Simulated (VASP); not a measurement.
# Co (Pm-3n) in VASP: further runs

The runs below take Co through single point, relaxation of cell and atoms, with PBEsol.

All numbers are computed with VASP 6.6.1; they aren't measurements. Logs are shortened: lines on timing, memory, paths and dates and some standing lists are left out, and cuts for length are marked.

### 1 The cell of the first run

Symmetry: Pm-3n, No. 223, cubic system. Conventional cell: a = 4.335 Å, b = 4.335 Å, c = 4.335 Å, α = 90.00°, β = 90.00°, γ = 90.00°. Within 3.2 Å of Co (site symmetry m-3) lie 12 Co at 2.42 Å. Co (site symmetry -4m2) has 14 Co at 2.17 to 2.65 Å within 2.9 Å.

### 2 Single point, PBEsol

INCAR

```
SYSTEM = Co
ALGO = Normal
EDIFF = 1E-6
ENCUT = 520
GGA = PS
ISIF = 2
ISMEAR = -1
LASPH = .True.
LCHARG = .False.
LREAL = .False.
LWAVE = .False.
NBANDS = 46
NELM = 60
PREC = Accurate
SIGMA = 0.1
```

KPOINTS

```
k-points
0
Gamma
  8 8 8
  0 0 0
```

POSCAR

```
Co
1.0
    4.3348770508      0.0000000000      0.0000000000
    0.0000000000      4.3348770508      0.0000000000
    0.0000000000      0.0000000000      4.3348770508
Co
8
Direct
    0.0000000000      0.0000000000      1.0000000000
    0.5000000000      0.5000000000      0.5000000000
    0.2500000000      1.0000000000      0.5000000000
    0.7500000000      1.0000000000      0.5000000000
    0.5000000000      0.2500000000      1.0000000000
    0.5000000000      0.7500000000      1.0000000000
    1.0000000000      0.5000000000      0.2500000000
    1.0000000000      0.5000000000      0.7500000000
```

Potentials or basis: VASP PAW PBE potentials, release 64 (Co).

Run with:

```
> cat potpaw_PBE.64/Co/POTCAR > POTCAR
> mpirun -np 1 vasp_std > vasp.out
```

OUTCAR:

```text
SYSTEM = Co
   EDIFF = 1E-6
   ENCUT = 520
   GGA = PS
   ISIF = 2
   ISMEAR = -1
   LASPH = .True.
   LREAL = .False.
   NELM = 60
   PREC = Accurate

 ion  position               nearest neighbor table
   1  0.000  0.000  0.000-   3 2.42   4 2.42   5 2.42   6 2.42   7 2.42   8 2.42   3 2.42   4 2.42
                             7 2.42   8 2.42   5 2.42   6 2.42
   2  0.500  0.500  0.500-   3 2.42   4 2.42   5 2.42   6 2.42   7 2.42   8 2.42   5 2.42   6 2.42
                             3 2.42   4 2.42   7 2.42   8 2.42
   3  0.250  0.000  0.500-   4 2.17   4 2.17   1 2.42   1 2.42   2 2.42   2 2.42   8 2.65   5 2.65
                             5 2.65   6 2.65   6 2.65   7 2.65   8 2.65   7 2.65
   4  0.750  0.000  0.500-   3 2.17   3 2.17   1 2.42   1 2.42   2 2.42   2 2.42   8 2.65   5 2.65
                             5 2.65   6 2.65   6 2.65   7 2.65   8 2.65   7 2.65
   5  0.500  0.250  0.000-   6 2.17   6 2.17   1 2.42   2 2.42   2 2.42   1 2.42   8 2.65   4 2.65
                             3 2.65   4 2.65   3 2.65   7 2.65   7 2.65   8 2.65
   6  0.500  0.750  0.000-   5 2.17   5 2.17   1 2.42   2 2.42   2 2.42   1 2.42   8 2.65   4 2.65
                             3 2.65   4 2.65   3 2.65   7 2.65   7 2.65   8 2.65
   7  0.000  0.500  0.250-   8 2.17   8 2.17   1 2.42   2 2.42   1 2.42   2 2.42   3 2.65   4 2.65
                             5 2.65   3 2.65   4 2.65   6 2.65   5 2.65   6 2.65
   8  0.000  0.500  0.750-   7 2.17   7 2.17   1 2.42   2 2.42   1 2.42   2 2.42   3 2.65   4 2.65
                             5 2.65   3 2.65   4 2.65   6 2.65   5 2.65   6 2.65

  LATTYP: Found a simple cubic cell.
 ALAT       =     4.3348770508

  Lattice vectors:

 A1 = (   4.3348770508,   0.0000000000,   0.0000000000)
 A2 = (   0.0000000000,   4.3348770508,   0.0000000000)
 A3 = (   0.0000000000,   0.0000000000,   4.3348770508)

Analysis of symmetry for initial positions (statically):
=====================================================================
 Subroutine PRICEL returns:
 Original cell was already a primitive cell.

 Routine SETGRP: Setting up the symmetry group for a
 simple cubic supercell.

 Subroutine GETGRP returns: Found 48 space group operations
 (whereof 24 operations were pure point group operations)
 out of a pool of 48 trial point group operations.

The static configuration has the point symmetry T_h .
 The point group associated with its full space group is O_h .

Analysis of symmetry for dynamics (positions and initial velocities):
=====================================================================
 Subroutine PRICEL returns:
 Original cell was already a primitive cell.

 Routine SETGRP: Setting up the symmetry group for a
 simple cubic supercell.

 Subroutine GETGRP returns: Found 48 space group operations
 (whereof 24 operations were pure point group operations)
[... 127 lines left out ...]
   NUPDOWN=      -1.0000    fix difference up-down
   EMIN   =  10.00;   EMAX   =-10.00  energy-range for DOS
   EFERMI =   0.00;   METHOD = LEGACY
   ISMEAR =    -1;   SIGMA  =   0.10  broadening in eV -4-tet -1-fermi 0-gaus
   EFERMI_NEDOS =   21; number of points for ismear=-14 and -15
   IALGO  =     38    algorithm
   IMIX   =      4    mixing-type and parameters
     AMIX     =   0.40;   BMIX     =  1.00
     AMIX_MAG =   1.60;   BMIX_MAG =  1.00
  volume/ion in A,a.u.               =      10.18        68.71
  Fermi-wavevector in a.u.,A,eV,Ry     =   1.571118  2.968983 33.584793  2.468413
  Thomas-Fermi vector in A             =   2.672750
   LORBIT       =      0    0 simple, 1 ext, 2 COOP (PROOUT), +10 PAW based schemes
   GGA     = PS    functional components
   LHFCALC =     F    Hartree Fock is set to
   AEXX    =    0.0000 exact exchange contribution
   IVDW    =     0    specifies the selected vdW correction
   LEPSILON=     F    determine dielectric tensor
   LRPA    =     F    only Hartree local field effects (RPA)
 non-spin polarized calculation
  energy-cutoff  :      520.00
  volume of cell :       81.46
 maximum number of plane-waves:      2272
   NGX = 17   NGY = 17   NGZ = 17

 number of electron      71.9999995 magnetization

 Free energy of the ion-electron system (eV)
  ---------------------------------------------------
  ext. energy  EPLUGINS =         0.00000000
  ---------------------------------------------------
  free energy    TOTEN  =       -59.37094311 eV

  energy without entropy =      -58.58361919  energy(sigma->0) =      -58.97728115

 E-fermi :  10.9769     XC(G=0): -13.9610

 val. band max:       10.9696654822   @ k =   0.5000   0.5000   0.2500
 cond. band min:      10.9779871825   @ k =   0.2500   0.2500   0.0000
 fundamental gap:      0.0083217003
 Fermi energy:        10.9769068376

 k-point     1 :       0.0000    0.0000    0.0000
  band No.  band energies     occupation
      1       1.6875      2.00000
      2       5.9309      2.00000
      3       5.9309      2.00000
      4       6.6824      2.00000
      5       6.9862      2.00000
      6       6.9862      2.00000
[... 1165 lines left out ...]
     45      13.4429      0.00000
     46      14.5586      0.00000

 [... further k-points ...]

------------------------ aborting loop because EDIFF is reached ----------------------------------------

  FORCE on cell =-STRESS in cart. coord.  units (eV):
  Direction    XX          YY          ZZ          XY          YZ          ZX
  --------------------------------------------------------------------------------------
  -------------------------------------------------------------------------------------
  Total       -0.5153361     -0.5153361     -0.5153361      0.0000000      0.0000000     -0.0000000
  in kB      -10.1360972    -10.1360972    -10.1360972      0.0000000      0.0000000     -0.0000000
  external PRESSURE =     -10.1360972 kB  Pullay stress =       0.0000000 kB

 VOLUME and BASIS-vectors are now :
 -----------------------------------------------------------------------------
  energy-cutoff  :      520.00
  volume of cell :       81.46
      direct lattice vectors                 reciprocal lattice vectors
     4.334877051  0.000000000  0.000000000     0.230687050  0.000000000  0.000000000
     0.000000000  4.334877051  0.000000000     0.000000000  0.230687050  0.000000000
     0.000000000  0.000000000  4.334877051     0.000000000  0.000000000  0.230687050

 POSITION                                       TOTAL-FORCE (eV/Angst)
 -----------------------------------------------------------------------------------
      0.00000      0.00000      0.00000         0.000000     -0.000000     -0.000000
      2.16744      2.16744      2.16744         0.000000     -0.000000     -0.000000
      1.08372      0.00000      2.16744        -0.000000     -0.000000     -0.000000
      3.25116      0.00000      2.16744         0.000000      0.000000      0.000000
      2.16744      1.08372      0.00000        -0.000000     -0.000000     -0.000000
      2.16744      3.25116      0.00000         0.000000      0.000000     -0.000000
      0.00000      2.16744      1.08372         0.000000      0.000000     -0.000000
      0.00000      2.16744      3.25116        -0.000000      0.000000      0.000000
 -----------------------------------------------------------------------------------
    total drift:                                0.000000     -0.000000      0.000000

  FREE ENERGIE OF THE ION-ELECTRON SYSTEM (eV)
  ---------------------------------------------------
  free  energy   TOTEN  =       -59.3709431108 eV

  energy  without entropy=      -58.5836191900  energy(sigma->0) =      -58.97728115
```

OSZICAR:

```text
N       E                     dE             d eps       ncg     rms          rms(c)
DAV:   1     0.566904950411E+03    0.56690E+03   -0.30553E+04  3228   0.214E+03
DAV:   2    -0.160715217452E+02   -0.58298E+03   -0.56416E+03  3226   0.423E+02
DAV:   3    -0.677603760753E+02   -0.51689E+02   -0.45567E+02  3420   0.164E+02
DAV:   4    -0.701498830161E+02   -0.23895E+01   -0.22053E+01  3934   0.351E+01
DAV:   5    -0.702318914230E+02   -0.82008E-01   -0.81442E-01  4518   0.519E+00    0.326E+01
DAV:   6    -0.612031099597E+02    0.90288E+01   -0.10224E+02  3364   0.102E+02    0.136E+01
DAV:   7    -0.782157905668E+02   -0.17013E+02   -0.39549E+01  3808   0.127E+02    0.585E+01
DAV:   8    -0.593486022091E+02    0.18867E+02   -0.34206E+01  3828   0.656E+01    0.550E+00
DAV:   9    -0.594532499631E+02   -0.10465E+00   -0.25805E+00  3418   0.157E+01    0.294E+00
DAV:  10    -0.593760418798E+02    0.77208E-01   -0.21485E-01  3728   0.466E+00    0.689E-01
DAV:  11    -0.593726611029E+02    0.33808E-02   -0.19488E-02  3776   0.158E+00    0.571E-01
DAV:  12    -0.593710311085E+02    0.16300E-02   -0.40984E-03  4066   0.104E+00    0.148E-01
DAV:  13    -0.593709624716E+02    0.68637E-04   -0.53913E-04  3598   0.258E-01    0.550E-02
DAV:  14    -0.593709565120E+02    0.59596E-05   -0.43748E-04  3722   0.189E-01    0.329E-02
DAV:  15    -0.593709441224E+02    0.12390E-04   -0.83348E-05  3400   0.976E-02    0.119E-02
DAV:  16    -0.593709430945E+02    0.10279E-05   -0.44397E-06  2656   0.196E-02    0.345E-03
DAV:  17    -0.593709431108E+02   -0.16335E-07   -0.37012E-07  1682   0.509E-03
   1 F= -.59370943E+02 E0= -.58977281E+02  d E =-.787324E+00
```

stdout:

```text
POSCAR found type information on POSCAR Co
 POSCAR found :  1 types and       8 ions
 scaLAPACK will be used
 -----------------------------------------------------------------------------
|                                                                             |
|                                                                             |
|     You enforced a specific xc type in the INCAR file but a different       |
|     I HOPE YOU KNOW WHAT YOU ARE DOING!                                     |
|                                                                             |
 -----------------------------------------------------------------------------

 LDA part: xc-table for (Slater+PW92), standard interpolation
 POSCAR, INCAR and KPOINTS ok, starting setup
 FFT: planning ... GRIDC
 FFT: planning ... GRID_SOFT
 FFT: planning ... GRID
 WAVECAR not read
 entering main loop
```

Wall time 74 s (1 thread of Intel Xeon Platinum 8488C (Sapphire Rapids), shared host); peak memory 0.23 GiB.

What came out:

```
Free energy            : -59.3709 eV
Pressure               : -1.0 GPa
Band gap on the k mesh : zero (bands 36 and 37 overlap by 0.27 eV)
```

Caveat: the PAW data sets were made with another functional, which shifts forces and pressure a little; the run has no spin polarisation. Spin polarisation is off, so any magnetic state and its effect on volume and gap are missing.

### 3 Relaxation of cell and atoms, PBEsol

This run uses another cell than the first one, of 11.07 Å³/atom.

INCAR

```
SYSTEM = Co
PREC = Accurate ; ENCUT = 600
EDIFF = 1E-6 ; ISMEAR = -1
SIGMA = 0.1 ; LREAL = .FALSE.
LASPH = .TRUE. ; NELM = 100
ALGO = Normal ; ISIF = 3
LWAVE = .FALSE. ; LCHARG = .FALSE.
GGA = PS ; IBRION = 2
NSW = 80 ; EDIFFG = -0.01
```

KPOINTS

```
regular mesh
0
G
  6 6 6
  0 0 0
```

POSCAR

```
Co
1.0
    4.4578576470      0.0000000000      0.0000000000
    0.0000000000      4.4578576470      0.0000000000
    0.0000000000      0.0000000000      4.4578576470
Co
8
Direct
    0.0000000000      0.0000000000      0.0000000000
    0.5000000000      0.5000000000      0.5000000000
    0.2500000000      0.0000000000      0.5000000000
    0.7500000000      0.0000000000      0.5000000000
    0.5000000000      0.2500000000      0.0000000000
    0.5000000000      0.7500000000      0.0000000000
    0.0000000000      0.5000000000      0.2500000000
    0.0000000000      0.5000000000      0.7500000000
```

Potentials or basis: VASP PAW PBE potentials, release 64 (Co).

Run with:

```
> cat potpaw_PBE.64/Co/POTCAR > POTCAR
> mpirun -np 1 vasp_std > vasp.out
```

Run time: 3.4 min. Hardware: 1 thread of Intel Xeon Platinum 8488C (Sapphire Rapids), shared host; peak memory 0.24 GiB.

The run converged. Its results:

- Free energy: -59.3869 eV
- Relaxed volume: 10.14 Å³/atom
- Relaxed cell: a = 4.329 Å, b = 4.329 Å, c = 4.329 Å, α = 90.00°, β = 90.00°, γ = 90.00°
- Space group after relaxing (to 0.1 Å): Pm-3n (No. 223)
- Energy gained by relaxing: 60.7 meV/atom
- Ionic steps: 4
- Pressure after relaxing: -0.1 GPa
- Band gap on the k mesh: zero (bands 36 and 37 overlap by 0.24 eV)

The path:
```csv
step,energy change (eV),largest force (eV/Å),pressure (GPa),volume (Å³)
1,0.0000,0.0000,-19.04,88.59
2,0.3897,0.0000,37.39,72.76
3,-0.4857,0.0000,-0.53,81.27
4,-0.4860,0.0000,-0.06,81.13
```

Final structure:
```xyz
8
Lattice="4.3290 0.0000 0.0000 0.0000 4.3290 0.0000 0.0000 0.0000 4.3290" Properties=species:S:1:pos:R:3 pbc="T T T"
Co    4.3290    0.0000    4.3290
Co    2.1645    2.1645    2.1645
Co    1.0822    0.0000    2.1645
Co    3.2467    4.3290    2.1645
Co    2.1645    1.0822    0.0000
Co    2.1645    3.2467    4.3290
Co    0.0000    2.1645    1.0822
Co    4.3290    2.1645    3.2467
```

Levels at points of the mesh, in eV from the Fermi level:
```tsv
k point	band 31	band 32	band 33	band 34	band 35	band 36	band 37	band 38	band 39	band 40
(0.00, 0.00, 0.00)	-0.66	-0.55	-0.55	-0.12	-0.12	0.13	0.13	0.13	0.40	0.40
(0.50, 0.00, 0.00)	-0.44	-0.44	-0.13	-0.13	-0.13	-0.13	-0.05	-0.05	0.38	0.38
(0.50, 0.50, 0.00)	-0.45	-0.42	-0.42	-0.28	-0.10	-0.10	0.01	0.20	0.20	0.22
(0.50, 0.50, 0.50)	-0.01	-0.01	-0.01	-0.01	-0.01	-0.01	0.03	0.03	0.03	0.03
```

Caveat: the PAW data sets were made with another functional, which shifts forces and pressure a little; the run has no spin polarisation.
